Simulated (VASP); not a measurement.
Runs of VASP 6.6.1 on Mo. The structure is that of space group P6_3/mmc (No. 194), or close to it. The cells are those of the table. This isn't the form of Mo at room conditions, which is bcc.

```tsv
task	cell	k mesh	gap on the mesh (eV)	pressure (GPa)	relaxed volume (Å³/atom)
relaxation of cell and atoms	relaxed from a = 2.817, b = 2.817, c = 4.599 Å, angles 90.0, 90.0, 120.0°, 2 atoms	9 × 9 × 4	none	0.0	(a)
single point	a = 2.736, b = 2.736, c = 4.910 Å, angles 90.0, 90.0, 120.0°, 2 atoms	9 × 9 × 4	none	1.0	-
relaxation of cell and atoms	relaxed from a = 2.736, b = 2.736, c = 4.910 Å, angles 90.0, 90.0, 120.0°, 2 atoms	24 × 24 × 12	none	0.0	(b)
single point	a = 2.911, b = 2.911, c = 4.725 Å, angles 90.0, 90.0, 120.0°, 2 atoms	9 × 9 × 4	none	-18.3	-
relaxation of cell and atoms	relaxed from a = 2.911, b = 2.911, c = 4.725 Å, angles 90.0, 90.0, 120.0°, 2 atoms	6 × 6 × 4	none	-0.4	15.88
single point	a = 2.817, b = 2.817, c = 4.599 Å, angles 90.0, 90.0, 120.0°, 2 atoms	6 × 6 × 4	none	0.9	-
```

Alike in all rows: level r2SCAN; potentials or basis VASP PAW PBE potentials, release 64 (Mo_sv); no spin polarisation; cutoff (eV) 550; smearing gaussian 0.1 eV.

**Question.** Estimate the missing entries.

**Answer.** (a) 15.98; (b) 16.04.

Caveats: some runs use coarse meshes; the PAW data sets were made with another functional, which shifts forces and pressure a little; the stress differs along the axes, from -22 to -12 GPa (at least some runs).

A k mesh can miss the band edges, and the runs leave out spin-orbit coupling on Mo.

A gap of «none» marks levels without a gap at the run's occupations.

Wall time of the runs with 2 atoms in the input: r2SCAN single point (3 runs), 33 to 50 s each on one MPI rank; r2SCAN cell relaxation (3 runs), 2.9 to 8.1 min each on 1 to 4 MPI ranks. They ran on Intel Xeon 6975P-C (Granite Rapids). Launch command of the longest: `mpirun -np 4 vasp_std > vasp.out`. This isn't a like-for-like benchmark. The hosts were shared with other jobs.
